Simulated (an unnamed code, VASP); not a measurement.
**Sc2GeTe2 in VASP and in the unnamed code**

```
Sc Ge Te
1.0
     4.38888    0.00000    0.00000
    -2.19444    3.80088    0.00000
     0.00000    0.00000    8.77285
Sc Ge Te
2 1 2
Direct
  0.33333 0.66667 0.19969
  0.33333 0.66667 0.80031
  0.33333 0.66667 0.00000
  0.66667 0.33333 0.71942
  0.66667 0.33333 0.28058
```

Alike in both runs: task relaxation of cell and atoms; functional PBE; k mesh 6 × 6 × 2; occupations gaussian, width 0.1 eV; no spin polarisation.

```csv
,VASP,unnamed code
version,VASP 6.6.1,unnamed code
potentials or method,"VASP PAW PBE potentials, release 64 (Sc_sv, Ge_d, Te), cutoff 600 eV","scalar-relativistic, plane waves, PAW"
valence electrons in the cell,48,68
```

|  | VASP | unnamed code | unnamed code less VASP |
| --- | --- | --- | --- |
| gap on the k mesh at the Fermi level, each at its own relaxed structure (eV) | none | none | - |
| relaxed volume (Å³/atom) | 38.39 | 37.81 | -0.571 |
| relaxed length of the cell vector where the two differ most in proportion (Å) | 12.853 | 12.678 | -0.1748 |

A gap of «none» marks a metal or a gap that the smearing closes. VASP's potentials hold 48 valence electrons a cell and the unnamed code's 68, so a difference there can come from the potentials and not from the codes.

Spin-orbit coupling is off throughout. Noted on VASP's run: the volume moved by over 15 %.

Cost of the runs:

|  | VASP | unnamed code |
| --- | --- | --- |
| wall time | not given | 9.2 min |
| run on | 1 core | 1 thread |
| processor | Intel Xeon 6975P-C (Granite Rapids) | Intel Xeon at 2.5 GHz (Skylake/Cascade Lake) |
| launch command | `mpirun -np 1 vasp_std > vasp.out` | `dft run input.yaml --threads 1 --pin off --max-ram 2560MiB --backend cpu --events-out ev --progress --plain --runs-dir out` |

Each run was timed once on a shared host, so it is rough. The unnamed code's time covers its whole relaxation, of 21 steps. The unnamed code was a development build.
